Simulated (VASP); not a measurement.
# InSb (lda) (Imm2) in VASP: relaxation of the atoms with LDA

Aim: the relaxation of the atoms of InSb (lda) with LDA.

Everything below comes from runs of VASP 6.6.1. Logs are shortened: lines on timing, memory, paths and dates and some standing lists are left out, and cuts for length are marked.

## (1) The cell of the first run

The structure is orthorhombic, space group Imm2 (No. 44). The conventional cell has a = 4.516 Å, b = 4.595 Å, c = 6.386 Å, α = 90.00°, β = 90.00°, γ = 90.00°. Within 3.7 Å of In (site symmetry mm2) lie 4 Sb at 2.78 to 2.79 Å. Within 3.7 Å of Sb (site symmetry mm2) lie 4 In at 2.78 to 2.79 Å.

## (2) Relaxation of the atoms, LDA (strained cell)

File INCAR:

```
SYSTEM = InSb
  ALGO = Normal
  EDIFF = 1E-7
  EDIFFG = -0.002
  ENCUT = 450
  GGA_COMPAT = .False.
  IBRION = 2
  ISIF = 2
  ISMEAR = 0
  LASPH = .True.
  LCHARG = .False.
  LREAL = .False.
  LWAVE = .False.
  NELM = 120
  NELMIN = 4
  NSW = 60
  PREC = Accurate
  SIGMA = 0.1
```

File KPOINTS:

```
k-points
0
Gamma
  10 10 10
  0 0 0
```

File POSCAR:

```
InSb
1.0
    0.0282197022      3.2212149833      3.1929952811
    3.2212149833      0.0282197022      3.1929952811
    3.2494346855      3.2494346855      0.0000000000
In Sb
1 1
Direct
    0.0015113550      0.0015113550     -0.0015113550
    0.2484886450      0.2484886450      0.2515113550
```

Potentials or basis: VASP PAW LDA potentials, release 64 (In_d, Sb).

On the command line:

```
$ cat potpaw_LDA.64/In_d/POTCAR potpaw_LDA.64/Sb/POTCAR > POTCAR
$ mpirun -np 1 vasp_std > vasp.out
```

OUTCAR:

```text
SYSTEM = InSb
   EDIFF = 1E-7
   EDIFFG = -0.002
   ENCUT = 450
   IBRION = 2
   ISIF = 2
   ISMEAR = 0
   LASPH = .True.
   LREAL = .False.
   NELM = 120
   NELMIN = 4
   NSW = 60
   PREC = Accurate

 ion  position               nearest neighbor table
   1  0.002  0.002  0.998-   2 2.78   2 2.78   2 2.79   2 2.79
   2  0.248  0.248  0.252-   1 2.78   1 2.78   1 2.79   1 2.79

  LATTYP: Found a body centered orthorhombic cell.
 ALAT       =     4.5155772311
 B/A-ratio  =     1.0176760062
 C/A-ratio  =     1.4142135624

  Lattice vectors:

 A1 = (   3.2212149833,   0.0282197022,  -3.1929952811)
 A2 = (  -3.2212149833,  -0.0282197022,  -3.1929952811)
 A3 = (   0.0282197022,   3.2212149833,   3.1929952811)

Analysis of symmetry for initial positions (statically):
=====================================================================
 Subroutine PRICEL returns:
 Original cell was already a primitive cell.

 Routine SETGRP: Setting up the symmetry group for a
 body centered orthorhombic supercell.

 Subroutine GETGRP returns: Found  4 space group operations
 (whereof  4 operations were pure point group operations)
 out of a pool of  8 trial point group operations.

The static configuration has the point symmetry C_2v.

Analysis of symmetry for dynamics (positions and initial velocities):
=====================================================================
 Subroutine PRICEL returns:
 Original cell was already a primitive cell.

 Routine SETGRP: Setting up the symmetry group for a
 body centered orthorhombic supercell.

 Subroutine GETGRP returns: Found  4 space group operations
 (whereof  4 operations were pure point group operations)
 out of a pool of  8 trial point group operations.

The dynamic configuration has the point symmetry C_2v.

 Subroutine INISYM returns: Found  4 space group operations
 (whereof  4 operations are pure point group operations),
 and found     1 'primitive' translations

----------------------------------------------------------------------------------------

                                     Primitive cell

  volume of cell :      66.2574

  direct lattice vectors                    reciprocal lattice vectors
     0.028219702  3.221214983  3.192995281    -0.156592778  0.156592778  0.156592778
     3.221214983  0.028219702  3.192995281     0.156592778 -0.156592778  0.156592778
     3.249434685  3.249434685  0.000000000     0.153872919  0.153872919 -0.156592778

  length of vectors
     4.535663257  4.535663257  4.595394602     0.271226647  0.271226647  0.268095223

  position of ions in fractional coordinates (direct lattice)
     0.001511355  0.001511355  0.998488645
     0.248488645  0.248488645  0.251511355

  ion indices of the primitive-cell ions
   primitive index   ion index
                 1           1
                 2           2

----------------------------------------------------------------------------------------

 KPOINTS: k-points

Automatic generation of k-mesh.
 Grid dimensions read from file:
 generate k-points for:   10   10   10

 Generating k-lattice:

  Cartesian coordinates                     Fractional coordinates (reciprocal lattice)
    -0.015659278  0.015659278  0.015659278     0.100000000  0.000000000  0.000000000
     0.015659278 -0.015659278  0.015659278     0.000000000  0.100000000  0.000000000
     0.015387292  0.015387292 -0.015659278     0.000000000  0.000000000  0.100000000

  Length of vectors
     0.027122665  0.027122665  0.026809522

  Shift w.r.t. Gamma in fractional coordinates (k-lattice)
     0.000000000  0.000000000  0.000000000

 Subroutine IBZKPT returns following result:
 ===========================================

 Found    171 irreducible k-points:

 Following reciprocal coordinates:
            Coordinates               Weight
  0.000000  0.000000  0.000000      1.000000
  0.100000  0.000000  0.000000      4.000000
  0.200000  0.000000  0.000000      4.000000
  0.300000  0.000000  0.000000      4.000000
  0.400000  0.000000  0.000000      4.000000
  0.500000  0.000000  0.000000      2.000000
[... 16 lines left out ...]
  0.300000  0.300000  0.000000      2.000000
  0.400000  0.300000  0.000000      4.000000
 [... further k-points ...]
   k-points           NKPTS =    171   k-points in BZ     NKDIM =    171   number of bands    NBANDS=     13
   number of dos      NEDOS =    301   number of ions     NIONS =      2
   total plane-waves  NPLWV =  32768
   dimension x,y,z NGX =    32 NGY =   32 NGZ =   32
   dimension x,y,z NGXF=    64 NGYF=   64 NGZF=   64
   ions per type =               1   1
   NGX,Y,Z   is equivalent  to a cutoff of  11.73, 11.73, 11.58 a.u.
   NGXF,Y,Z  is equivalent  to a cutoff of  23.46, 23.46, 23.15 a.u.
 SYSTEM =  InSb
   PREC   = accura    normal or accurate (medium, high low for compatibility)
   ISTART =      0    job   : 0-new  1-cont  2-samecut
   ICHARG =      2    charge: 1-file 2-atom 10-const
   ISPIN  =      1    spin polarized calculation?
   LNONCOLLINEAR =      F non collinear calculations
   LSORBIT =      F    spin-orbit coupling
   LASPH  =      T    aspherical Exc in radial PAW
   ENCUT  =  450.0 eV  33.07 Ry    5.75 a.u.   7.85  7.85  7.95*2*pi/ulx,y,z
   NELM   =    120;   NELMIN=  4; NELMDL= -5     # of ELM steps
   EDIFF  = 0.1E-06   stopping-criterion for ELM
   LREAL  =      F    real-space projection
   EDIFFG = -.2E-02   stopping-criterion for IOM
   NSW    =     60    number of steps for IOM
   IBRION =      2    ionic relax: 0-MD 1-quasi-New 2-CG
   NFREE  =      1    steps in history (QN), initial steepest desc. (CG)
   ISIF   =      2    stress and relaxation
   ISYM   =      2    0-nonsym 1-usesym 2-fastsym
   POTIM  = 0.5000    time-step for ionic-motion
   TEBEG  =    0.0;   TEEND  =   0.0 temperature during run
   PSTRESS=    0.0 pullay stress
   NELECT =      18.0000    total number of electrons
   NUPDOWN=      -1.0000    fix difference up-down
   EMIN   =  10.00;   EMAX   =-10.00  energy-range for DOS
   EFERMI =   0.00;   METHOD = LEGACY
   ISMEAR =     0;   SIGMA  =   0.10  broadening in eV -4-tet -1-fermi 0-gaus
   EFERMI_NEDOS =   21; number of points for ismear=-14 and -15
   IALGO  =     38    algorithm
   IMIX   =      4    mixing-type and parameters
     AMIX     =   0.40;   BMIX     =  1.00
     AMIX_MAG =   1.60;   BMIX_MAG =  1.00
  volume/ion in A,a.u.               =      33.13       223.56
  Fermi-wavevector in a.u.,A,eV,Ry     =   1.060281  2.003640 15.295605  1.124195
  Thomas-Fermi vector in A             =   2.195656
   LORBIT       =      0    0 simple, 1 ext, 2 COOP (PROOUT), +10 PAW based schemes
   GGA     = CA    functional components
   LHFCALC =     F    Hartree Fock is set to
   AEXX    =    0.0000 exact exchange contribution
   IVDW    =     0    specifies the selected vdW correction
   LEPSILON=     F    determine dielectric tensor
   LRPA    =     F    only Hartree local field effects (RPA)
 conjugate gradient relaxation of ions
 non-spin polarized calculation
 Gauss-broadening in eV      SIGMA  =   0.10
  energy-cutoff  :      450.00
  volume of cell :       66.26
 maximum number of plane-waves:      1448
   NGX = 15   NGY = 15   NGZ = 15

--------------------------------------- Ionic step        1  -------------------------------------------

 number of electron      17.9999998 magnetization

 Free energy of the ion-electron system (eV)
  ---------------------------------------------------
  ext. energy  EPLUGINS =         0.00000000
  ---------------------------------------------------
  free energy    TOTEN  =        -8.21161217 eV

  energy without entropy =       -8.21144656  energy(sigma->0) =       -8.21152937

------------------------ aborting loop because EDIFF is reached ----------------------------------------

  FORCE on cell =-STRESS in cart. coord.  units (eV):
  Direction    XX          YY          ZZ          XY          YZ          ZX
  --------------------------------------------------------------------------------------
  -------------------------------------------------------------------------------------
  Total        0.2582928      0.2582928      0.3600533     -0.2182455      0.0000000      0.0000000
  in kB        6.2458061      6.2458061      8.7064893     -5.2774191      0.0000000      0.0000000
  external PRESSURE =       7.0660338 kB  Pullay stress =       0.0000000 kB

 VOLUME and BASIS-vectors are now :
 -----------------------------------------------------------------------------
  energy-cutoff  :      450.00
  volume of cell :       66.26
      direct lattice vectors                 reciprocal lattice vectors
     0.028219702  3.221214983  3.192995281    -0.156592778  0.156592778  0.156592778
     3.221214983  0.028219702  3.192995281     0.156592778 -0.156592778  0.156592778
     3.249434685  3.249434685  0.000000000     0.153872919  0.153872919 -0.156592778

 POSITION                                       TOTAL-FORCE (eV/Angst)
 -----------------------------------------------------------------------------------
      3.24943      3.24943      0.00965         0.000000      0.000000      0.006711
      1.62472      1.62472      1.58685        -0.000000     -0.000000     -0.006711
 -----------------------------------------------------------------------------------
    total drift:                               -0.000000     -0.000000     -0.000444

  FREE ENERGIE OF THE ION-ELECTRON SYSTEM (eV)
  ---------------------------------------------------
  free  energy   TOTEN  =        -8.2116121700 eV

  energy  without entropy=       -8.2114465608  energy(sigma->0) =       -8.21152937

--------------------------------------- Ionic step        2  -------------------------------------------

 number of electron      17.9999998 magnetization

 Free energy of the ion-electron system (eV)
  ---------------------------------------------------
  ext. energy  EPLUGINS =         0.00000000
  ---------------------------------------------------
  free energy    TOTEN  =        -8.21161479 eV

  energy without entropy =       -8.21144956  energy(sigma->0) =       -8.21153218

 E-fermi :   5.2245     XC(G=0):  -9.1011

 val. band max:        5.2203218538   @ k =   0.0000   0.0000   0.0000
 cond. band min:       5.5587827864   @ k =   0.5000   0.0000   0.0000
 fundamental gap:      0.3384609325
 Fermi energy:         5.2244716087

 k-point     1 :       0.0000    0.0000    0.0000
  band No.  band energies     occupation
      1      -9.4484      2.00000
      2      -9.4482      2.00000
      3      -9.4468      2.00000
      4      -9.3535      2.00000
      5      -9.3527      2.00000
      6      -5.7699      2.00000
      7       4.9420      1.99994
      8       5.0918      1.93946
      9       5.2020      1.24977
     10       5.2203      1.04680
     11       8.0188      0.00000
     12       8.0689      0.00000
     13       8.1493      0.00000

 k-point     2 :       0.1000    0.0000    0.0000
  band No.  band energies     occupation
      1      -9.4537      2.00000
      2      -9.4457      2.00000
      3      -9.4449      2.00000
      4      -9.3537      2.00000
      5      -9.3529      2.00000
      6      -5.6735      2.00000
      7       3.6723      2.00000
      8       4.9404      1.99994
      9       5.0528      1.98481
     10       5.9730      0.00000
     11       8.2256      0.00000
     12       8.2975      0.00000
     13       8.3322      0.00000
[... 321 lines left out ...]
 k-point    23 :       0.3000    0.3000    0.0000
  band No.  band energies     occupation
      1      -9.5104      2.00000
      2      -9.4170      2.00000
      3      -9.4152      2.00000
      4      -9.3679      2.00000
      5      -9.3460      2.00000
      6      -4.6959      2.00000
      7       0.7707      2.00000
      8       3.2615      2.00000
      9       3.4264      2.00000
     10       6.3911      0.00000
     11       7.4307      0.00000
     12      11.1671      0.00000
     13      11.1810      0.00000

 k-point    24 :       0.4000    0.3000    0.0000
  band No.  band energies     occupation
      1      -9.5212      2.00000
      2      -9.4122      2.00000
      3      -9.4089      2.00000
      4      -9.3698      2.00000
      5      -9.3452      2.00000
      6      -4.3267      2.00000
      7       0.0954      2.00000
      8       2.9546      2.00000
      9       3.0693      2.00000
     10       6.4786      0.00000
     11       7.4507      0.00000
     12      11.0128      0.00000
     13      11.5584      0.00000

 [... further k-points ...]
[... 5 lines left out ...]
  --------------------------------------------------------------------------------------
  -------------------------------------------------------------------------------------
  Total        0.2619027      0.2619027      0.3635788     -0.2129399      0.0000000      0.0000000
  in kB        6.3330985      6.3330985      8.7917386     -5.1491236      0.0000000      0.0000000
  external PRESSURE =       7.1526452 kB  Pullay stress =       0.0000000 kB

 VOLUME and BASIS-vectors are now :
 -----------------------------------------------------------------------------
  energy-cutoff  :      450.00
  volume of cell :       66.26
      direct lattice vectors                 reciprocal lattice vectors
     0.028219702  3.221214983  3.192995281    -0.156592778  0.156592778  0.156592778
     3.221214983  0.028219702  3.192995281     0.156592778 -0.156592778  0.156592778
     3.249434685  3.249434685  0.000000000     0.153872919  0.153872919 -0.156592778

 POSITION                                       TOTAL-FORCE (eV/Angst)
 -----------------------------------------------------------------------------------
      3.24943      3.24943      0.00998         0.000000      0.000000      0.001716
      1.62472      1.62472      1.58652        -0.000000     -0.000000     -0.001716
 -----------------------------------------------------------------------------------
    total drift:                               -0.000000     -0.000000     -0.001118

  FREE ENERGIE OF THE ION-ELECTRON SYSTEM (eV)
  ---------------------------------------------------
  free  energy   TOTEN  =        -8.2116147906 eV

  energy  without entropy=       -8.2114495597  energy(sigma->0) =       -8.21153218

 reached required accuracy - stopping structural energy minimisation
```

Run time: 4.4 min. Hardware: 1 thread of AMD EPYC 7R13, shared host; peak memory 0.23 GiB.

What came out:

```
Free energy               : -8.2116 eV
Energy gained by relaxing : 0.0 meV/atom
Ionic steps               : 2
Pressure after relaxing   : 0.7 GPa
```

Final structure:
```
In Sb
1.0
     0.02822    3.22121    3.19300
     3.22121    0.02822    3.19300
     3.24943    3.24943    0.00000
In Sb
1 1
Direct
  0.00156 0.00156 0.99844
  0.24844 0.24844 0.25156
```

Caveat: the cell differs from its parent crystal (strained cell); spin-orbit coupling is left out, which moves the levels of the heavy elements.
